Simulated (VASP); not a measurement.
Wanted: the native input for a VASP 6.6.1 run.

```yaml
Task: single point
Functional: LDA
Potentials_or_basis: VASP PAW LDA potentials, release 64 (C, H)
Cutoff: 520 eV
k_mesh: 4 × 4 × 1
Occupations: gaussian, width 0.05 eV
Spin: no spin polarisation
Dipole_correction: yes
Further_INCAR_settings: LREAL = Auto; ALGO = Normal; EDIFF = 1e-07; NBANDS = 108
```

The structure of HC20 lies in POSCAR:

```
HC20
1.0
    7.2015518731      0.0000000000      0.0000000000
   -3.3194130427      7.7907812636      0.0000000000
    0.0000000000      0.0000000000     22.7916832250
C H
40 2
Direct
    0.2501129010      0.1667043003      0.1755026147
    0.2501129010      0.6667043003      0.1755026147
    0.7501129009      0.1667043003      0.1755026147
    0.7501129009      0.6667043003      0.1755026147
    0.2498870990      0.3332956997      0.1755026147
    0.2498870990      0.8332956997      0.1755026147
    0.7498870990      0.3332956997      0.1755026147
    0.7498870990      0.8332956997      0.1755026147
    0.2501129010      0.4167043003      0.2291325538
    0.2501129010      0.9167043003      0.2291325538
    0.7501129009      0.4167043003      0.2291325538
    0.7501129009      0.9167043003      0.2291325538
    0.2498870990      0.0832956997      0.2291325538
    0.2498870991      0.5832956997      0.2291325538
    0.7498870990      0.0832956997      0.2291325538
    0.7498870990      0.5832956997      0.2291325538
    0.2500458055      0.1676520614      0.2827258575
    0.2500458055      0.6676520614      0.2827258575
    0.7500458055      0.1676520614      0.2827258575
    0.7500458055      0.6676520614      0.2827258575
    0.2499541945      0.3323479386      0.2827258575
    0.2499541945      0.8323479386      0.2827258575
    0.7499541945      0.3323479386      0.2827258575
    0.7499541945      0.8323479386      0.2827258575
    0.2500622594      0.4183368654      0.3365410697
    0.2500622594      0.9183368654      0.3365410697
    0.7500622594      0.4183368654      0.3365410697
    0.7500622594      0.9183368654      0.3365410697
    0.2499377406      0.0816631346      0.3365410697
    0.2499377406      0.5816631346      0.3365410697
    0.7499377406      0.0816631346      0.3365410697
    0.7499377406      0.5816631346      0.3365410697
    0.2501903787      0.1771682769      0.3857408485
    0.2501903787      0.6771682769      0.3857408485
    0.7501903787      0.1771682769      0.3857408485
    0.7501903787      0.6771682769      0.3857408485
    0.2498096213      0.3228317231      0.3857408485
    0.2498096213      0.8228317231      0.3857408485
    0.7498096213      0.3228317231      0.3857408485
    0.7498096213      0.8228317231      0.3857408485
    0.9998096213      0.2345629937      0.4335653110
    0.9998096213      0.4111004525      0.4335653110
```

These files were run (other wordings do the same):

INCAR

```
SYSTEM = HC20
PREC     = Accurate       ! precision mode
ENCUT    = 520            ! plane-wave cutoff, eV
EDIFF    = 1E-7           ! SCF threshold, eV
ISMEAR   = 0              ! smearing method
SIGMA    = 0.05           ! smearing width, eV
LREAL    = Auto         
LASPH    = .TRUE.         ! aspherical terms in the spheres
NELM     = 60             ! most SCF steps
ALGO     = Normal         ! electronic algorithm
ISIF     = 2              ! what is computed and relaxed
LWAVE    = .FALSE.        ! write WAVECAR
LCHARG   = .TRUE.         ! write CHGCAR
LDIPOL   = .TRUE.       
IDIPOL   = 3            
DIPOL    = 0.5 0.5 0.289
GGA      = CA             ! functional
LELF     = .TRUE.         ! ELF
LVHAR    = .TRUE.       
LVACPOTAV= .TRUE.       
NBANDS   = 108            ! bands
LUSENCCL = .FALSE.
```

KPOINTS

```
Automatic mesh
0
G
  4 4 1
  0 0 0
```

Potentials or basis: VASP PAW LDA potentials, release 64 (C, H).

The run is started by

```console
$ cat potpaw_LDA.64/C/POTCAR potpaw_LDA.64/H/POTCAR > POTCAR
$ mpirun -np 1 vasp_std > vasp.out
```

Results of the run:

```json
{
 "Largest force": "7.044 eV/Å",
 "Band gap on the k mesh": "0.03 eV (least direct gap 0.12 eV)"
}
```

It took 5.8 min on 1 × NVIDIA H100 80GB with 1 thread of AMD EPYC 7R13 Processor (Zen 3), with other jobs on the host, peak memory 2.3 GiB.
